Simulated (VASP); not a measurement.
# SnO (Fm-3m) in VASP: a series of runs, part 2 of 2

VASP 6.6.1. The steps go on from the part before.

### Step 4. Relaxation of cell and atoms, r2SCAN

This run uses another cell than the first one, of 16.31 Å³/atom, 0.998 times its volume.

The input, POSCAR:

```
SnO
1.0
    0.0000000000      2.5361692443      2.5361692443
    2.5361692443      0.0000000000      2.5361692443
    2.5361692443      2.5361692443      0.0000000000
Sn O
1 1
Direct
    0.0000000000      0.0000000000      0.0000000000
    0.5000000000      0.5000000000      0.5000000000
```

The input, INCAR.step1:

```
PREC = Accurate ; ENCUT = 600
ISMEAR = 0 ; SIGMA = 0.02
LREAL = F ; LASPH = T
NELM = 80 ; GGA = PE
ALGO = Normal ; EDIFF = 1E-4
LWAVE = T ; LCHARG = F
```

The input, INCAR.step2:

```
PREC = Accurate ; ENCUT = 600
EDIFF = 1E-7 ; ISMEAR = 0
SIGMA = 0.02 ; LREAL = F
LASPH = T ; NELM = 80
ALGO = Normal ; ISIF = 3
LWAVE = F ; LCHARG = F
METAGGA = R2SCAN ; LMIXTAU = T
IBRION = 2 ; NSW = 80
EDIFFG = -0.01 ; ISTART = 1
```

The input, KPOINTS:

```
Automatic mesh
0
Gamma
  10 10 10
```

Potentials or basis: VASP PAW PBE potentials, release 64 (Sn_d, O).

Command:

```console
cat potpaw_PBE.64/Sn_d/POTCAR potpaw_PBE.64/O/POTCAR > POTCAR
cp INCAR.step1 INCAR
mpirun -np 1 vasp_std > vasp.out
cp INCAR.step2 INCAR
mpirun -np 1 vasp_std > vasp.out
```

OUTCAR:

```text
PREC = Accurate
   ENCUT = 600
   EDIFF = 1E-7
   ISMEAR = 0
   LREAL = F
   LASPH = T
   NELM = 80
   ISIF = 3
   METAGGA = R2SCAN
   IBRION = 2
   NSW = 80
   EDIFFG = -0.01
   ISTART = 1

 ion  position               nearest neighbor table
   1  0.000  0.000  0.000-   2 2.54   2 2.54   2 2.54   2 2.54   2 2.54   2 2.54
   2  0.500  0.500  0.500-   1 2.54   1 2.54   1 2.54   1 2.54   1 2.54   1 2.54

  LATTYP: Found a face centered cubic cell.
 ALAT       =     5.0723384886

  Lattice vectors:

 A1 = (   0.0000000000,   2.5361692443,   2.5361692443)
 A2 = (   2.5361692443,   0.0000000000,   2.5361692443)
 A3 = (   2.5361692443,   2.5361692443,   0.0000000000)

Analysis of symmetry for initial positions (statically):
=====================================================================
 Subroutine PRICEL returns:
 Original cell was already a primitive cell.

 Routine SETGRP: Setting up the symmetry group for a
 face centered cubic supercell.

 Subroutine GETGRP returns: Found 48 space group operations
 (whereof 48 operations were pure point group operations)
 out of a pool of 48 trial point group operations.

The static configuration has the point symmetry O_h .

Analysis of symmetry for dynamics (positions and initial velocities):
=====================================================================
 Subroutine PRICEL returns:
 Original cell was already a primitive cell.

 Routine SETGRP: Setting up the symmetry group for a
 face centered cubic supercell.

 Subroutine GETGRP returns: Found 48 space group operations
 (whereof 48 operations were pure point group operations)
 out of a pool of 48 trial point group operations.

The dynamic configuration has the point symmetry O_h .

 Subroutine INISYM returns: Found 48 space group operations
 (whereof 48 operations are pure point group operations),
 and found     1 'primitive' translations

----------------------------------------------------------------------------------------

                                     Primitive cell

  volume of cell :      32.6261

  direct lattice vectors                    reciprocal lattice vectors
     0.000000000  2.536169244  2.536169244    -0.197147726  0.197147726  0.197147726
     2.536169244  0.000000000  2.536169244     0.197147726 -0.197147726  0.197147726
     2.536169244  2.536169244  0.000000000     0.197147726  0.197147726 -0.197147726

  length of vectors
     3.586684942  3.586684942  3.586684942     0.341469879  0.341469879  0.341469879

  position of ions in fractional coordinates (direct lattice)
     0.000000000  0.000000000  0.000000000
     0.500000000  0.500000000  0.500000000

  ion indices of the primitive-cell ions
   primitive index   ion index
                 1           1
                 2           2

----------------------------------------------------------------------------------------

 KPOINTS: Automatic mesh

Automatic generation of k-mesh.
 Grid dimensions read from file:
 generate k-points for:   10   10   10

 Generating k-lattice:

  Cartesian coordinates                     Fractional coordinates (reciprocal lattice)
    -0.019714773  0.019714773  0.019714773     0.100000000  0.000000000  0.000000000
     0.019714773 -0.019714773  0.019714773     0.000000000  0.100000000  0.000000000
[... 55 lines left out ...]
   LASPH  =      T    aspherical Exc in radial PAW
   ENCUT  =  600.0 eV  44.10 Ry    6.64 a.u.   7.16  7.16  7.16*2*pi/ulx,y,z
   NELM   =     80;   NELMIN=  2; NELMDL=  0     # of ELM steps
   EDIFF  = 0.1E-06   stopping-criterion for ELM
   LREAL  =      F    real-space projection
   EDIFFG = -.1E-01   stopping-criterion for IOM
   NSW    =     80    number of steps for IOM
   IBRION =      2    ionic relax: 0-MD 1-quasi-New 2-CG
   NFREE  =      1    steps in history (QN), initial steepest desc. (CG)
   ISIF   =      3    stress and relaxation
   ISYM   =      2    0-nonsym 1-usesym 2-fastsym
   POTIM  = 0.5000    time-step for ionic-motion
   TEBEG  =    0.0;   TEEND  =   0.0 temperature during run
   PSTRESS=    0.0 pullay stress
   NELECT =      20.0000    total number of electrons
   NUPDOWN=      -1.0000    fix difference up-down
   EMIN   =  10.00;   EMAX   =-10.00  energy-range for DOS
   EFERMI =   0.00;   METHOD = LEGACY
   ISMEAR =     0;   SIGMA  =   0.02  broadening in eV -4-tet -1-fermi 0-gaus
   EFERMI_NEDOS =   21; number of points for ismear=-14 and -15
   IALGO  =     38    algorithm
   IMIX   =      4    mixing-type and parameters
     AMIX     =   0.40;   BMIX     =  1.00
     AMIX_MAG =   1.60;   BMIX_MAG =  1.00
  volume/ion in A,a.u.               =      16.31       110.09
  Fermi-wavevector in a.u.,A,eV,Ry     =   1.390689  2.628021 26.313873  1.934015
  Thomas-Fermi vector in A             =   2.514600
   LORBIT       =      0    0 simple, 1 ext, 2 COOP (PROOUT), +10 PAW based schemes
   METAGGA = R2SCAN    functional components
   LHFCALC =     F    Hartree Fock is set to
   AEXX    =    0.0000 exact exchange contribution
   IVDW    =     0    specifies the selected vdW correction
   LEPSILON=     F    determine dielectric tensor
   LRPA    =     F    only Hartree local field effects (RPA)
 conjugate gradient relaxation of ions
 non-spin polarized calculation
 Gauss-broadening in eV      SIGMA  =   0.02
  energy-cutoff  :      600.00
  volume of cell :       32.63
 maximum number of plane-waves:      1106
 NGX is ok and might be reduce to    30
   NGX = 15   NGY = 15   NGZ = 15

--------------------------------------- Ionic step        1  -------------------------------------------

 number of electron      20.0000001 magnetization

 Free energy of the ion-electron system (eV)
  ---------------------------------------------------
  ext. energy  EPLUGINS =         0.00000000
  ---------------------------------------------------
  free energy    TOTEN  =       -32.25473595 eV

  energy without entropy =      -32.25473595  energy(sigma->0) =      -32.25473595

------------------------ aborting loop because EDIFF is reached ----------------------------------------

  FORCE on cell =-STRESS in cart. coord.  units (eV):
  Direction    XX          YY          ZZ          XY          YZ          ZX
  --------------------------------------------------------------------------------------
  -------------------------------------------------------------------------------------
  Total        0.0721281      0.0721281      0.0721281     -0.0000000      0.0000000      0.0000000
  in kB        3.5420157      3.5420157      3.5420157     -0.0000000      0.0000000      0.0000000
  external PRESSURE =       3.5420157 kB  Pullay stress =       0.0000000 kB
[... 59 lines left out ...]
--------------------------------------- Ionic step        3  -------------------------------------------

 number of electron      20.0000001 magnetization

 Free energy of the ion-electron system (eV)
  ---------------------------------------------------
  ext. energy  EPLUGINS =         0.00000000
  ---------------------------------------------------
  free energy    TOTEN  =       -32.25485975 eV

  energy without entropy =      -32.25485975  energy(sigma->0) =      -32.25485975

 E-fermi :   7.7608     XC(G=0): -11.4971

 val. band max:        7.6370633184   @ k =  -0.4000   0.2000   0.1000
 cond. band min:       8.3917773567   @ k =   0.5000   0.1000   0.0000
 fundamental gap:      0.7547140383
 Fermi energy:         7.7607946074

 k-point     1 :       0.0000    0.0000    0.0000
  band No.  band energies     occupation
      1     -14.5254      2.00000
      2     -14.5254      2.00000
      3     -14.5254      2.00000
      4     -14.4578      2.00000
      5     -14.4578      2.00000
      6     -12.1061      2.00000
      7       0.9362      2.00000
      8       4.1954      2.00000
      9       4.1954      2.00000
     10       4.1954      2.00000
     11      15.8290      0.00000
     12      15.8290      0.00000
     13      15.8290      0.00000
     14      18.3470      0.00000
[... 377 lines left out ...]
      1     -14.6644      2.00000
      2     -14.5551      2.00000
      3     -14.4546      2.00000
      4     -14.4519      2.00000
      5     -14.4249      2.00000
      6     -11.2763      2.00000
      7       0.2389      2.00000
      8       3.1729      2.00000
      9       3.4027      2.00000
     10       5.2453      2.00000
     11      10.7130      0.00000
     12      12.8060      0.00000
     13      13.8173      0.00000
     14      15.0915      0.00000

 [... further k-points ...]

------------------------ aborting loop because EDIFF is reached ----------------------------------------

  FORCE on cell =-STRESS in cart. coord.  units (eV):
  Direction    XX          YY          ZZ          XY          YZ          ZX
  --------------------------------------------------------------------------------------
  -------------------------------------------------------------------------------------
  Total        0.0010330      0.0010330      0.0010330     -0.0000000     -0.0000000     -0.0000000
  in kB        0.0505565      0.0505565      0.0505565     -0.0000000     -0.0000000     -0.0000000
  external PRESSURE =       0.0505565 kB  Pullay stress =       0.0000000 kB
[... 17 lines left out ...]
  FREE ENERGIE OF THE ION-ELECTRON SYSTEM (eV)
  ---------------------------------------------------
  free  energy   TOTEN  =       -32.2548597503 eV

  energy  without entropy=      -32.2548597503  energy(sigma->0) =      -32.25485975

 reached required accuracy - stopping structural energy minimisation
```

OSZICAR.step1:

```text
N       E                     dE             d eps       ncg     rms          rms(c)
DAV:   1     0.158485829253E+03    0.15849E+03   -0.11578E+04  1366   0.236E+03
DAV:   2     0.284399897010E+01   -0.15564E+03   -0.15040E+03  1514   0.477E+02
DAV:   3    -0.119387812774E+02   -0.14783E+02   -0.14547E+02  1508   0.125E+02
DAV:   4    -0.122985562379E+02   -0.35977E+00   -0.35944E+00  1426   0.215E+01
DAV:   5    -0.123090536231E+02   -0.10497E-01   -0.10497E-01  1658   0.363E+00    0.814E+00
DAV:   6    -0.107490176653E+02    0.15600E+01   -0.13748E+01  1680   0.488E+01    0.499E+00
DAV:   7    -0.104882198108E+02    0.26080E+00   -0.19815E+00  1558   0.962E+00    0.136E+00
DAV:   8    -0.104721573818E+02    0.16062E-01   -0.14080E-01  1340   0.356E+00    0.293E-01
DAV:   9    -0.104714439820E+02    0.71340E-03   -0.79227E-03  1844   0.671E-01    0.102E-01
DAV:  10    -0.104716586611E+02   -0.21468E-03   -0.72191E-04  1478   0.358E-01    0.351E-02
DAV:  11    -0.104716256926E+02    0.32968E-04   -0.71895E-05   712   0.114E-01
   1 F= -.10471626E+02 E0= -.10471626E+02  d E =-.144771E-32
```

Wall time 7.2 min (1 thread of AMD EPYC 7R43 (Zen 3), shared host); peak memory 0.17 GiB.

Results:

```yaml
Free_energy: -32.2549 eV
Relaxed_volume: 16.37 Å³/atom
Relaxed_cell: a = 3.591 Å, b = 3.591 Å, c = 3.591 Å, α = 60.00°, β = 60.00°, γ = 60.00°
Space_group_after_relaxing_to_0.05_Å: Fm-3m (No. 225)
Energy_gained_by_relaxing: 0.1 meV/atom
Ionic_steps: 3
Pressure_after_relaxing: 0.0 GPa
Band_gap_on_the_k_mesh: 0.75 eV, indirect (least direct gap 0.82 eV)
```

The path:
```tsv
step	energy change (eV)	largest force (eV/Å)	pressure (GPa)	volume (Å³)
1	0.0000	0.0000	0.35	32.63
2	-0.0001	0.0000	-0.18	32.80
3	-0.0001	0.0000	0.01	32.74
```

Final structure:
```yaml
crystal:
  lattice:
    - [0.00000, 2.53906, 2.53906]
    - [2.53906, 0.00000, 2.53906]
    - [2.53906, 2.53906, 0.00000]
  atoms:
    - { symbol: Sn, position: [0.00000, 0.00000, 0.00000] }
    - { symbol: O, position: [0.50000, 0.50000, 0.50000] }
```

Levels at points of the mesh, in eV from the valence-band top:
```tsv
k point	band 7	band 8	band 9	band 10	band 11	band 12	band 13	band 14
(0.00, 0.00, 0.00)	-6.70	-3.44	-3.44	-3.44	8.19	8.19	8.19	10.71
(0.50, 0.00, 0.00)	-8.57	-3.23	-3.23	-0.51	0.93	4.70	4.70	10.27
(0.50, 0.50, 0.00)	-6.59	-4.58	-4.54	-4.54	3.95	5.67	6.31	6.31
```

Caveat: the PAW data sets were made with another functional, which shifts forces and pressure a little; spin-orbit coupling is left out, which moves the levels of the heavy elements.
